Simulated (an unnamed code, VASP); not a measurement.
# Two plane-wave programs on InP

File POSCAR:

```
InP
1.0
    0.0626561245      2.9573680066      2.9573680066
    2.9573680066      0.0626561245      2.9573680066
    2.9573680066      2.9573680066      0.0626561245
In P
1 1
Direct
    0.0018189870      0.0018189870      0.0018189870
    0.2481810130      0.2481810130      0.2481810130
```

File INCAR.step1:

```
PREC     = Accurate       # precision mode
ENCUT    = 520            # plane-wave cutoff, eV
ISMEAR   = 0              # smearing method
SIGMA    = 0.01           # smearing width, eV
LREAL    = F              # projectors in reciprocal space
LASPH    = T              # aspherical terms in the spheres
NELM     = 80             # most SCF steps
NBANDS   = 16             # bands
GGA      = PE             # functional
ALGO     = Normal         # electronic algorithm
EDIFF    = 1E-4           # SCF threshold, eV
LWAVE    = T              # write WAVECAR
LCHARG   = F              # write CHGCAR
```

File INCAR.step2:

```
PREC     = Accurate       # precision mode
ENCUT    = 520            # plane-wave cutoff, eV
EDIFF    = 1E-7           # SCF threshold, eV
ISMEAR   = 0              # smearing method
SIGMA    = 0.01           # smearing width, eV
LREAL    = F              # projectors in reciprocal space
LASPH    = T              # aspherical terms in the spheres
NELM     = 80             # most SCF steps
ALGO     = Normal         # electronic algorithm
ISIF     = 2              # what is computed and relaxed
LWAVE    = F              # write WAVECAR
LCHARG   = F              # write CHGCAR
METAGGA  = R2SCAN         # meta-GGA
LMIXTAU  = T            
NBANDS   = 16             # bands
ISTART   = 1
```

Contents of KPOINTS:

```
regular mesh
0
Gamma
  8 8 8
```

Input for the unnamed code:

```yaml
crystal:
  lattice:
    - [0.0626561245, 2.9573680066, 2.9573680066]
    - [2.9573680066, 0.0626561245, 2.9573680066]
    - [2.9573680066, 2.9573680066, 0.0626561245]
  atoms:
    - { symbol: In, position: [0.001818987, 0.001818987, 0.001818987] }
    - { symbol: P, position: [0.248181013, 0.248181013, 0.248181013] }
kpoints:
  mp_grid: { grid: [8, 8, 8] }
  band_path:
    path:
      - [0.0, 0.0, 0.0]
      - [-0.5, -0.5, 0.0]
      - [-0.375, -0.375, 0.25]
      - [-0.375, 0.0, 0.375]
      - [0.0, 0.0, 0.5]
      - [-0.5, -0.25, 0.25]
    npoints: 1
hamiltonian:
  xc: r2scan
scf:
  occupations: { method: fixed }
  n_extra_bands: 4
output:
  forces: true
  stress: true
  eigenvalues: true
```

Change from the starting cell: epitaxial_111 strain -2.0%.

Alike in both runs: task single point; functional r2SCAN; k mesh 8 × 8 × 8; no spin polarisation.

|  | VASP | unnamed code |
| --- | --- | --- |
| version | VASP 6.6.1 | unnamed code |
| potentials or method | VASP PAW PBE potentials, release 64 (In_d, P) | plane waves, PAW |
| plane-wave cutoff (eV) | 520 | 500 |
| occupations | gaussian, width 0.01 eV | fixed |
| valence electrons in the cell | 18 | 18 |

VASP gave:

* gap on the k mesh at the Fermi level (eV): 1.08
* pressure (GPa): 1.9
* traceless stress, the component that is largest in VASP (GPa): -1.03

Estimate the unnamed code's values.

gap on the k mesh at the Fermi level (eV): 1.08; pressure (GPa): 2.0; traceless stress, the component that is largest in VASP (GPa): -1.02.

VASP's potentials were made for PBE, not for r2SCAN.

Time and hardware:

- unnamed code: 4.7 s of wall time on 2 threads of an AMD EPYC 7R13 (Zen 3), started by `dft run input.yaml --threads 2 --pin off --max-ram 29491MiB --backend cpu --events-out ev --progress --plain --runs-dir out`.

Each run was timed once on a host shared with other jobs, which can slow it. A time includes anything else that the run computed. The unnamed code was a development build. These times show the scale of the cost.
